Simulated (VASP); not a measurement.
Set up this calculation in VASP 6.6.1, as the native input.

```yaml
Task: single point
Functional: r2SCAN
Potentials_or_basis: VASP PAW PBE potentials, release 64 (Ti_sv, B)
Cutoff: 550 eV
k_mesh: 18 × 18 × 14
Occupations: gaussian, width 0.1 eV
Spin: no spin polarisation
Dipole_correction: no
Further_INCAR_settings: ALGO = Normal; EDIFF = 1e-06; NBANDS = 16
```

TiB2:

```
Ti B
1.0
     3.02461    0.00000    0.00000
    -1.51231    2.61939    0.00000
     0.00000    0.00000    3.22273
Ti B
1 2
Cartesian
  0.0000 0.0000 0.0000
  0.0000 1.7463 1.6114
  1.5123 0.8731 1.6114
```

The input as run:

POSCAR

```
TiB2
1.0
    3.0246126009      0.0000002885      0.0000000000
   -1.5123065504      2.6193912047      0.0000000000
    0.0000000000      0.0000000000      3.2227319003
Ti B
1 2
Direct
    0.0000000000      0.0000000000      0.0000000000
    0.3333333333      0.6666666667      0.5000000000
    0.6666666667      0.3333333333      0.5000000000
```

INCAR.step1

```
SYSTEM = TiB2
PREC = Accurate
ENCUT = 550
ISMEAR = 0
SIGMA = 0.1
LREAL = .False.
LASPH = .True.
NELM = 120
NBANDS = 16
GGA = PE
ALGO = Normal
EDIFF = 1E-5
LWAVE = .True.
LCHARG = .False.
GGA_COMPAT = .False.
```

INCAR.step2

```
SYSTEM = TiB2
PREC = Accurate
ENCUT = 550
EDIFF = 1E-6
ISMEAR = 0
SIGMA = 0.1
LREAL = .False.
LASPH = .True.
NELM = 120
ALGO = Normal
ISIF = 2
LWAVE = .False.
LCHARG = .True.
METAGGA = R2SCAN
LMIXTAU = .True.
LELF = .True.
LVHAR = .True.
NBANDS = 16
ISTART = 1
GGA_COMPAT = .False.
```

KPOINTS

```
regular mesh
0
Gamma
  18 18 14
  0 0 0
```

Potentials or basis: VASP PAW PBE potentials, release 64 (Ti_sv, B).

The run is started by

```sh
$ cat potpaw_PBE.64/Ti_sv/POTCAR potpaw_PBE.64/B/POTCAR > POTCAR
$ cp INCAR.step1 INCAR
$ mpirun -np 1 vasp_std > vasp.out
$ cp INCAR.step2 INCAR
$ mpirun -np 1 vasp_std > vasp.out
```

Results of the run:

The pressure is 0.8 GPa and the band gap on the k mesh is zero (bands 9 and 10 overlap by 0.67 eV).

Caveat: the PAW data sets were made with another functional, which shifts forces and pressure a little.

It took 6.7 min on 1 thread of Intel Xeon 8481C, on a shared host, peak memory 0.25 GiB.
